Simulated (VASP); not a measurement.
Here is a VASP 6.6.1 calculation.

The input INCAR:

```
PREC = Accurate
ENCUT = 500
EDIFF = 1E-6
ISMEAR = 0
SIGMA = 0.1
LREAL = False
LASPH = True
NELM = 120
ALGO = Normal
ISIF = 2
LWAVE = False
LCHARG = True
GGA = PE
IVDW = 12
LELF = True
LVHAR = True
NBANDS = 15
GGA_COMPAT = False
```

The input KPOINTS:

```
regular mesh
0
Gamma
  6 6 2
```

File POSCAR:

```
Al2BP
1.0
    3.8446331100      0.0000000000      0.0000000000
   -1.9223165600      3.3295499400      0.0000000000
    0.0000000000      0.0000000000      8.1048799100
Al B P
2 1 1
Direct
    0.3333333300      0.6666666700      0.0000000000
    0.0000000000      0.0000000000      0.5336143100
    0.3333333300      0.6666666700      0.5336143100
    0.6666666700      0.3333333300      0.0737062000
```

Potentials or basis: VASP PAW PBE potentials, release 64 (Al, B, P).

Launch:

```bash
$ cat potpaw_PBE.64/Al/POTCAR potpaw_PBE.64/B/POTCAR potpaw_PBE.64/P/POTCAR > POTCAR
$ mpirun -np 1 vasp_std > vasp.out
```

Q: What does it give for the dispersion energy per atom?

A: -0.175 eV.

Q: What does it give for the pressure?

A: -4.1 GPa.

Stress tensor (GPa, compression positive):
```
-4.24  0.00  0.00
 0.00 -4.24  0.00
 0.00  0.00 -3.67
```

Caveat: the k points lie up to 0.39 Å⁻¹ apart, too coarse for converged energies and pressures of a metal.

A run of the PBE+D3(BJ) single point behind this (4 atoms in its input) took 22 s (wall time) on one MPI rank of Intel Xeon 8481C. The host was shared with other jobs.
